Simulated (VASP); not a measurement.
# Al (Fm-3m) in VASP: single point with PBE

Aim: the single point of Al with PBE.

Everything below comes from runs of VASP 6.6.1. Logs are shortened: lines on timing, memory, paths and dates and some standing lists are left out, and cuts for length are marked.

### 1 The cell of the first run

Symmetry: Fm-3m, No. 225, cubic system. The conventional cell has a = 4.041 Å, b = 4.041 Å, c = 4.041 Å, α = 90.00°, β = 90.00°, γ = 90.00°. Al (site symmetry m-3m) has 12 Al at 2.86 Å within 3.8 Å.

### 2 Single point, PBE

Input file INCAR:

```
PREC = Accurate
ENCUT = 500
EDIFF = 1E-6
ISMEAR = 0
SIGMA = 0.1
LREAL = F
LASPH = T
NELM = 120
ALGO = Normal
ISIF = 2
LWAVE = F
LCHARG = T
GGA = PE
LELF = T
LVHAR = T
NBANDS = 8
GGA_COMPAT = F
```

Input file KPOINTS:

```
Automatic mesh
0
Gamma
  18 18 18
```

Input file POSCAR:

```
Al
1.0
    0.0000000000      2.0204130923      2.0204130923
    2.0204130923      0.0000000000      2.0204130923
    2.0204130923      2.0204130923      0.0000000000
Al
1
Direct
    0.0000000000      0.0000000000      0.0000000000
```

Potentials or basis: VASP PAW PBE potentials, release 64 (Al).

Started as:

```sh
> cat potpaw_PBE.64/Al/POTCAR > POTCAR
> mpirun -np 1 vasp_std > vasp.out
```

OUTCAR:

```text
PREC = Accurate
   ENCUT = 500
   EDIFF = 1E-6
   ISMEAR = 0
   LREAL = F
   LASPH = T
   NELM = 120
   ISIF = 2
   GGA = PE

 ion  position               nearest neighbor table
   1  0.000  0.000  0.000-

  LATTYP: Found a face centered cubic cell.
 ALAT       =     4.0408261846

  Lattice vectors:

 A1 = (   0.0000000000,   2.0204130923,   2.0204130923)
 A2 = (   2.0204130923,   0.0000000000,   2.0204130923)
 A3 = (   2.0204130923,   2.0204130923,   0.0000000000)

Analysis of symmetry for initial positions (statically):
=====================================================================
 Subroutine PRICEL returns:
 Original cell was already a primitive cell.

 Routine SETGRP: Setting up the symmetry group for a
 face centered cubic supercell.

 Subroutine GETGRP returns: Found 48 space group operations
 (whereof 48 operations were pure point group operations)
 out of a pool of 48 trial point group operations.

The static configuration has the point symmetry O_h .

Analysis of symmetry for dynamics (positions and initial velocities):
=====================================================================
 Subroutine PRICEL returns:
 Original cell was already a primitive cell.

 Routine SETGRP: Setting up the symmetry group for a
 face centered cubic supercell.

 Subroutine GETGRP returns: Found 48 space group operations
 (whereof 48 operations were pure point group operations)
 out of a pool of 48 trial point group operations.

The dynamic configuration has the point symmetry O_h .

 Subroutine INISYM returns: Found 48 space group operations
 (whereof 48 operations are pure point group operations),
 and found     1 'primitive' translations

----------------------------------------------------------------------------------------

                                     Primitive cell

  volume of cell :      16.4949

  direct lattice vectors                    reciprocal lattice vectors
     0.000000000  2.020413092  2.020413092    -0.247474144  0.247474144  0.247474144
     2.020413092  0.000000000  2.020413092     0.247474144 -0.247474144  0.247474144
     2.020413092  2.020413092  0.000000000     0.247474144  0.247474144 -0.247474144

  length of vectors
     2.857295597  2.857295597  2.857295597     0.428637791  0.428637791  0.428637791

  position of ions in fractional coordinates (direct lattice)
     0.000000000  0.000000000  0.000000000
[... 76 lines left out ...]
   EDIFF  = 0.1E-05   stopping-criterion for ELM
   LREAL  =      F    real-space projection
   EDIFFG = 0.1E-04   stopping-criterion for IOM
   NSW    =      0    number of steps for IOM
   IBRION =     -1    ionic relax: 0-MD 1-quasi-New 2-CG
   NFREE  =      0    steps in history (QN), initial steepest desc. (CG)
   ISIF   =      2    stress and relaxation
   ISYM   =      2    0-nonsym 1-usesym 2-fastsym
   POTIM  = 0.5000    time-step for ionic-motion
   TEBEG  =    0.0;   TEEND  =   0.0 temperature during run
   PSTRESS=    0.0 pullay stress
   NELECT =       3.0000    total number of electrons
   NUPDOWN=      -1.0000    fix difference up-down
   EMIN   =  10.00;   EMAX   =-10.00  energy-range for DOS
   EFERMI =   0.00;   METHOD = LEGACY
   ISMEAR =     0;   SIGMA  =   0.10  broadening in eV -4-tet -1-fermi 0-gaus
   EFERMI_NEDOS =   21; number of points for ismear=-14 and -15
   IALGO  =     38    algorithm
   IMIX   =      4    mixing-type and parameters
     AMIX     =   0.40;   BMIX     =  1.00
     AMIX_MAG =   1.60;   BMIX_MAG =  1.00
  volume/ion in A,a.u.               =      16.49       111.31
  Fermi-wavevector in a.u.,A,eV,Ry     =   0.927538  1.752793 11.705458  0.860327
  Thomas-Fermi vector in A             =   2.053618
   LORBIT       =      0    0 simple, 1 ext, 2 COOP (PROOUT), +10 PAW based schemes
   GGA     = PE    functional components
   LHFCALC =     F    Hartree Fock is set to
   AEXX    =    0.0000 exact exchange contribution
   IVDW    =     0    specifies the selected vdW correction
   LEPSILON=     F    determine dielectric tensor
   LRPA    =     F    only Hartree local field effects (RPA)
 non-spin polarized calculation
 Gauss-broadening in eV      SIGMA  =   0.10
  energy-cutoff  :      500.00
  volume of cell :       16.49
 maximum number of plane-waves:       444
 NGX is ok and might be reduce to    24

 number of electron       3.0000000 magnetization

 Free energy of the ion-electron system (eV)
  ---------------------------------------------------
  ext. energy  EPLUGINS =         0.00000000
  ---------------------------------------------------
  free energy    TOTEN  =        -3.74452415 eV

  energy without entropy =       -3.74159765  energy(sigma->0) =       -3.74306090

 E-fermi :   7.9947     XC(G=0): -10.1976

 val. band max:        7.9881284988   @ k =  -0.2778   0.2778   0.0556
 cond. band min:       7.9952663699   @ k =  -0.2778   0.5000   0.2222
 fundamental gap:      0.0071378711
 Fermi energy:         7.9946557698

 k-point     1 :       0.0000    0.0000    0.0000
  band No.  band energies     occupation
      1      -3.1331      2.00000
      2      20.6245      0.00000
      3      20.6245      0.00000
      4      20.6245      0.00000
      5      22.1187      0.00000
      6      22.1187      0.00000
      7      22.1187      0.00000
      8      24.4716      0.00000
[... 243 lines left out ...]
 k-point    24 :      -0.2222    0.0556    0.0000
  band No.  band energies     occupation
      1      -1.4916      2.00000
      2      11.8450      0.00000
      3      17.2901      0.00000
      4      20.1422      0.00000
      5      21.8881      0.00000
      6      22.9390      0.00000
      7      23.3864      0.00000
      8      25.5890      0.00000

 [... further k-points ...]

------------------------ aborting loop because EDIFF is reached ----------------------------------------

  FORCE on cell =-STRESS in cart. coord.  units (eV):
  Direction    XX          YY          ZZ          XY          YZ          ZX
  --------------------------------------------------------------------------------------
  -------------------------------------------------------------------------------------
  Total       -0.0009812     -0.0009812     -0.0009812      0.0000000      0.0000000     -0.0000000
  in kB       -0.0953091     -0.0953091     -0.0953091      0.0000000      0.0000000     -0.0000000
  external PRESSURE =      -0.0953091 kB  Pullay stress =       0.0000000 kB

 VOLUME and BASIS-vectors are now :
 -----------------------------------------------------------------------------
  energy-cutoff  :      500.00
  volume of cell :       16.49
      direct lattice vectors                 reciprocal lattice vectors
     0.000000000  2.020413092  2.020413092    -0.247474144  0.247474144  0.247474144
     2.020413092  0.000000000  2.020413092     0.247474144 -0.247474144  0.247474144
     2.020413092  2.020413092  0.000000000     0.247474144  0.247474144 -0.247474144

 POSITION                                       TOTAL-FORCE (eV/Angst)
 -----------------------------------------------------------------------------------
      0.00000      0.00000      0.00000         0.000000      0.000000      0.000000
 -----------------------------------------------------------------------------------
    total drift:                               -0.000000      0.000000      0.000000

  FREE ENERGIE OF THE ION-ELECTRON SYSTEM (eV)
  ---------------------------------------------------
  free  energy   TOTEN  =        -3.7445241458 eV

  energy  without entropy=       -3.7415976463  energy(sigma->0) =       -3.74306090
```

stdout:

```text
POSCAR found type information on POSCAR Al
 POSCAR found :  1 types and       1 ions
 scaLAPACK will be used
 LDA part: xc-table for (Slater+PW92), standard interpolation
 POSCAR, INCAR and KPOINTS ok, starting setup
 FFT: planning ... GRIDC
 FFT: planning ... GRID_SOFT
 FFT: planning ... GRID
 WAVECAR not read
 entering main loop
```

Wall time 20 s (1 thread of Intel Xeon 8481C, shared host); peak memory 0.14 GiB.

Results:

| Quantity | Value |
| --- | --- |
| Free energy | -3.7445 eV |
| Pressure | 0.0 GPa |
| Band gap on the k mesh | zero (an odd number of electrons rules out a gap without spin polarisation) |

Levels at points of the mesh, in eV from the Fermi level:
```
           k point  band 1  band 2  band 3  band 4  band 5
(0.00, 0.00, 0.00)  -11.13   12.63   12.63   12.63   14.12
(0.50, 0.00, 0.00)   -4.59   -4.37   11.42   11.42   11.47
(0.50, 0.50, 0.00)   -2.92   -1.59    5.27    5.60    5.60
```
